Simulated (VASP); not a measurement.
# CsI (Pm-3m) in VASP: settings compared, part 3 of 3

VASP 6.6.1. Earlier steps stand in the parts before.

## (4) Single point, revPBE+D4

INCAR

```
PREC     = Accurate       # precision mode
ENCUT    = 500            # plane-wave cutoff, eV
EDIFF    = 1E-6           # SCF threshold, eV
ISMEAR   = -1             # smearing method
SIGMA    = 0.05           # smearing width, eV
LREAL    = F              # projectors in reciprocal space
LASPH    = T              # aspherical terms in the spheres
NELM     = 120            # most SCF steps
ALGO     = Normal         # electronic algorithm
ISIF     = 2              # what is computed and relaxed
LWAVE    = F              # write WAVECAR
LCHARG   = F              # write CHGCAR
GGA      = RE             # functional
IVDW     = 13             # dispersion correction
NBANDS   = 15             # bands
GGA_COMPAT= F
```

KPOINTS

```
regular mesh
0
Gamma
  6 6 6
```

POSCAR

```
CsI
1.0
    4.5969439277      0.0000000000      0.0000000000
    0.0000000000      4.5969439277      0.0000000000
    0.0000000000      0.0000000000      4.5969439277
Cs I
1 1
Direct
    0.0000000000      0.0000000000      0.0000000000
    0.5000000000      0.5000000000      0.5000000000
```

Potentials or basis: VASP PAW PBE potentials, release 64 (Cs_sv, I).

Run with:

```sh
cat potpaw_PBE.64/Cs_sv/POTCAR potpaw_PBE.64/I/POTCAR > POTCAR
mpirun -np 1 vasp_std > vasp.out
```

OUTCAR:

```text
PREC = Accurate
   ENCUT = 500
   EDIFF = 1E-6
   ISMEAR = -1
   LREAL = F
   LASPH = T
   NELM = 120
   ISIF = 2
   GGA = RE
   IVDW = 13

 ion  position               nearest neighbor table
   1  0.000  0.000  0.000-
   2  0.500  0.500  0.500-

  LATTYP: Found a simple cubic cell.
 ALAT       =     4.5969439277

  Lattice vectors:

 A1 = (   4.5969439277,   0.0000000000,   0.0000000000)
 A2 = (   0.0000000000,   4.5969439277,   0.0000000000)
 A3 = (   0.0000000000,   0.0000000000,   4.5969439277)

Analysis of symmetry for initial positions (statically):
=====================================================================
 Subroutine PRICEL returns:
 Original cell was already a primitive cell.

 Routine SETGRP: Setting up the symmetry group for a
 simple cubic supercell.

 Subroutine GETGRP returns: Found 48 space group operations
 (whereof 48 operations were pure point group operations)
 out of a pool of 48 trial point group operations.

The static configuration has the point symmetry O_h .

Analysis of symmetry for dynamics (positions and initial velocities):
=====================================================================
 Subroutine PRICEL returns:
 Original cell was already a primitive cell.

 Routine SETGRP: Setting up the symmetry group for a
 simple cubic supercell.

 Subroutine GETGRP returns: Found 48 space group operations
 (whereof 48 operations were pure point group operations)
 out of a pool of 48 trial point group operations.

The dynamic configuration has the point symmetry O_h .

 Subroutine INISYM returns: Found 48 space group operations
 (whereof 48 operations are pure point group operations),
 and found     1 'primitive' translations

----------------------------------------------------------------------------------------
[... 113 lines left out ...]
   GGA     = RE    functional components
   LHFCALC =     F    Hartree Fock is set to
   AEXX    =    0.0000 exact exchange contribution
   IVDW    =    13    specifies the selected vdW correction
   LEPSILON=     F    determine dielectric tensor
   LRPA    =     F    only Hartree local field effects (RPA)
 non-spin polarized calculation
  energy-cutoff  :      500.00
  volume of cell :       97.14
 maximum number of plane-waves:      2517
 NGX is ok and might be reduce to    36
   NGX = 17   NGY = 17   NGZ = 17

 number of electron      16.0000003 magnetization

 Free energy of the ion-electron system (eV)
  ---------------------------------------------------
  ext. energy  EPLUGINS =         0.00000000
  ---------------------------------------------------
  free energy    TOTEN  =        -5.02972013 eV

  energy without entropy =       -5.02972013  energy(sigma->0) =       -5.02972013

 E-fermi :   1.9337     XC(G=0):  -7.4709

 val. band max:        0.7891392209   @ k =   0.5000   0.5000   0.0000
 cond. band min:       4.8279259567   @ k =   0.0000   0.0000   0.0000
 fundamental gap:      4.0387867358
 Fermi energy:         1.9337463705

 k-point     1 :       0.0000    0.0000    0.0000
  band No.  band energies     occupation
      1     -19.6582      2.00000
      2      -9.8044      2.00000
      3      -6.3711      2.00000
      4      -6.3711      2.00000
      5      -6.3711      2.00000
      6       0.6996      2.00000
      7       0.6996      2.00000
      8       0.6996      2.00000
      9       4.8279      0.00000
     10       5.1582      0.00000
     11       5.1582      0.00000
     12       8.5496      0.00000
     13       8.5496      0.00000
     14       8.5496      0.00000
[... 329 lines left out ...]
      2      -9.5473      2.00000
      3      -6.5980      2.00000
      4      -6.5980      2.00000
      5      -6.5980      2.00000
      6      -0.4416      2.00000
      7      -0.4416      2.00000
      8      -0.4416      2.00000
      9       8.0588      0.00000
     10       8.0588      0.00000
     11       8.0588      0.00000
     12       8.6349      0.00000
     13       8.6349      0.00000
     14       8.6349      0.00000
     15      10.4749      0.00000

------------------------ aborting loop because EDIFF is reached ----------------------------------------

  DFT-D4 for vdW energy calculation

  Edisp (eV):   -0.51703

  FORCE on cell =-STRESS in cart. coord.  units (eV):
  Direction    XX          YY          ZZ          XY          YZ          ZX
  --------------------------------------------------------------------------------------
  -------------------------------------------------------------------------------------
  Total       0.32581     0.32581     0.32581     0.00000     0.00000     0.00000
  in kB       5.37357     5.37357     5.37357     0.00000     0.00000     0.00000
  external pressure =        5.37 kB  Pullay stress =        0.00 kB

 VOLUME and BASIS-vectors are now :
 -----------------------------------------------------------------------------
  energy-cutoff  :      500.00
  volume of cell :       97.14
      direct lattice vectors                 reciprocal lattice vectors
     4.596943928  0.000000000  0.000000000     0.217535827  0.000000000  0.000000000
     0.000000000  4.596943928  0.000000000     0.000000000  0.217535827  0.000000000
     0.000000000  0.000000000  4.596943928     0.000000000  0.000000000  0.217535827

 POSITION                                       TOTAL-FORCE (eV/Angst)
 -----------------------------------------------------------------------------------
      0.00000      0.00000      0.00000         0.000000      0.000000      0.000000
      2.29847      2.29847      2.29847         0.000000      0.000000      0.000000
 -----------------------------------------------------------------------------------
    total drift:                               -0.000000      0.000000      0.000000

  FREE ENERGIE OF THE ION-ELECTRON SYSTEM (eV)
  ---------------------------------------------------
  free  energy   TOTEN  =        -5.5467483710 eV

  energy  without entropy=       -5.5467483710  energy(sigma->0) =       -5.54674837
```

OSZICAR:

```text
N       E                     dE             d eps       ncg     rms          rms(c)
DAV:   1     0.891036344588E+02    0.89104E+02   -0.60072E+03   600   0.854E+02
DAV:   2     0.238179010876E+01   -0.86722E+02   -0.78698E+02   870   0.138E+02
DAV:   3    -0.505689096086E+01   -0.74387E+01   -0.74140E+01   810   0.454E+01
DAV:   4    -0.515548467908E+01   -0.98594E-01   -0.98584E-01   755   0.650E+00
DAV:   5    -0.515635523744E+01   -0.87056E-03   -0.87055E-03   833   0.602E-01    0.178E+00
DAV:   6    -0.503836286180E+01    0.11799E+00   -0.10254E-01   740   0.158E+00    0.128E+00
DAV:   7    -0.502119598124E+01    0.17167E-01   -0.12394E-01   761   0.171E+00    0.709E-01
DAV:   8    -0.502982643039E+01   -0.86304E-02   -0.19225E-02   642   0.802E-01    0.178E-01
DAV:   9    -0.502949386979E+01    0.33256E-03   -0.43703E-04   810   0.120E-01    0.859E-02
DAV:  10    -0.502973436073E+01   -0.24049E-03   -0.84652E-04   642   0.171E-01    0.574E-02
DAV:  11    -0.502971624091E+01    0.18120E-04   -0.29415E-05   754   0.284E-02    0.196E-02
DAV:  12    -0.502971913591E+01   -0.28950E-05   -0.57216E-06   691   0.159E-02    0.345E-03
DAV:  13    -0.502972013338E+01   -0.99747E-06   -0.25757E-06   669   0.114E-02
   1 F= -.55467484E+01 E0= -.55467484E+01  d E =-.171039E-10
```

Run time: 12 s. Hardware: 1 thread of Intel Xeon 6975P-C (Granite Rapids), shared host; peak memory 0.21 GiB.

What came out:

```yaml
Free_energy: -5.5467 eV
Pressure: 0.5 GPa
Band_gap_on_the_k_mesh: 4.04 eV, indirect (least direct gap 4.13 eV)
Dispersion_energy_per_atom: -0.259 eV
```

Caveat: the PAW data sets were made with another functional, which shifts forces and pressure a little; spin-orbit coupling is left out, which moves the levels of the heavy elements.

## (5) Single point, PBE exchange alone

This run uses another cell than the first one, of 47.62 Å³/atom, 0.980 times its volume.

INCAR

```
SYSTEM = CsI
PREC = Accurate
ENCUT = 500
EDIFF = 1E-6
ISMEAR = -1
SIGMA = 0.05
LREAL = .FALSE.
LASPH = .TRUE.
NELM = 120
ALGO = Normal
ISIF = 2
LWAVE = .FALSE.
LCHARG = .FALSE.
GGA = PE
ALDAC = 0.0
AGGAC = 0.0
NBANDS = 15
GGA_COMPAT = .FALSE.
```

KPOINTS

```
Automatic mesh
0
G
  6 6 6
  0 0 0
```

POSCAR

```
CsI
1.0
    4.5667000000      0.0000000000      0.0000000000
    0.0000000000      4.5667000000      0.0000000000
    0.0000000000      0.0000000000      4.5667000000
Cs I
1 1
Direct
    0.0000000000      0.0000000000      0.0000000000
    0.5000000000      0.5000000000      0.5000000000
```

Run with:

```sh
cat potpaw_PBE.64/Cs_sv/POTCAR potpaw_PBE.64/I/POTCAR > POTCAR
mpirun -np 1 vasp_std > vasp.out
```

Run time: 12 s. Hardware: 1 thread of Intel Xeon 6975P-C (Granite Rapids), shared host; peak memory 0.21 GiB.

The run converged. Its results:

```
Free energy            : -4.0337 eV
Pressure               : 4.2 GPa
Band gap on the k mesh : 3.97 eV, indirect (least direct gap 4.05 eV)
```

Levels at points of the mesh, in eV from the valence-band top:
| k point | band 6 | band 7 | band 8 | band 9 | band 10 | band 11 |
| --- | --- | --- | --- | --- | --- | --- |
| (0.00, 0.00, 0.00) | -0.08 | -0.08 | -0.08 | 3.97 | 4.20 | 4.20 |
| (0.50, 0.00, 0.00) | -1.54 | -0.24 | -0.24 | 5.18 | 6.62 | 6.75 |
| (0.50, 0.50, 0.00) | -0.84 | -0.84 | 0.00 | 4.27 | 4.97 | 6.09 |
| (0.50, 0.50, 0.50) | -1.30 | -1.30 | -1.30 | 7.28 | 7.28 | 7.28 |

Caveat: spin-orbit coupling is left out, which moves the levels of the heavy elements.

## (6) Single point, PBEsol

This run uses another cell than the first one, of 47.62 Å³/atom, 0.980 times its volume.

INCAR

```
SYSTEM = CsI
PREC = Accurate
ENCUT = 500
EDIFF = 1E-6
ISMEAR = -1
SIGMA = 0.05
LREAL = .False.
LASPH = .True.
NELM = 120
ALGO = Normal
ISIF = 2
LWAVE = .False.
LCHARG = .False.
GGA = PS
NBANDS = 15
GGA_COMPAT = .False.
```

KPOINTS

```
Automatic mesh
0
Gamma
  6 6 6
  0 0 0
```

POSCAR is that of step 5.

Potentials or basis: VASP PAW PBE potentials, release 64 (Cs_sv, I).

Run with:

```sh
cat potpaw_PBE.64/Cs_sv/POTCAR potpaw_PBE.64/I/POTCAR > POTCAR
mpirun -np 1 vasp_std > vasp.out
```

It took 11 s on 1 thread of Intel Xeon 6975P-C (Granite Rapids), shared host; peak memory 0.21 GiB.

Results (log left out):

- Free energy: -5.7703 eV
- Pressure: -0.4 GPa
- Band gap on the k mesh: 3.70 eV, indirect (least direct gap 3.79 eV)

Levels at points of the mesh, in eV from the valence-band top:
| k point | band 5 | band 6 | band 7 | band 8 | band 9 | band 10 | band 11 | band 12 |
| --- | --- | --- | --- | --- | --- | --- | --- | --- |
| (0.00, 0.00, 0.00) | -7.04 | -0.09 | -0.09 | -0.09 | 3.70 | 4.08 | 4.08 | 7.74 |
| (0.50, 0.00, 0.00) | -6.98 | -1.60 | -0.25 | -0.25 | 5.11 | 6.34 | 6.64 | 6.70 |
| (0.50, 0.50, 0.00) | -6.94 | -0.88 | -0.88 | 0.00 | 4.13 | 4.81 | 6.04 | 6.04 |
| (0.50, 0.50, 0.50) | -7.30 | -1.34 | -1.34 | -1.34 | 7.06 | 7.06 | 7.06 | 7.81 |

Caveat: the PAW data sets were made with another functional, which shifts forces and pressure a little; spin-orbit coupling is left out, which moves the levels of the heavy elements.

## (7) Summary

```tsv
level	cell	gap on the mesh (eV)	pressure (GPa)
RPBE+D3(BJ)	a = 4.597 Å, 2 atoms	4.10	-6.0
revPBE+D4	a = 4.567 Å, 2 atoms	4.10	0.8
revPBE+D4	a = 4.597 Å, 2 atoms	4.04	0.5
PBE exchange alone	a = 4.567 Å, 2 atoms	3.97	4.2
PBEsol	a = 4.567 Å, 2 atoms	3.70	-0.4
```

Alike in all rows: task single point; potentials or basis VASP PAW PBE potentials, release 64 (Cs_sv, I); no spin polarisation; k mesh 6 × 6 × 6; cutoff (eV) 500; smearing fermi-dirac 0.05 eV.

Caveats: spin-orbit coupling is left out, which moves the levels of the heavy elements; the PAW data sets were made with another functional, which shifts forces and pressure a little (some runs).

Total energies depend on the potentials used, so only differences within one code and one set of settings carry meaning.
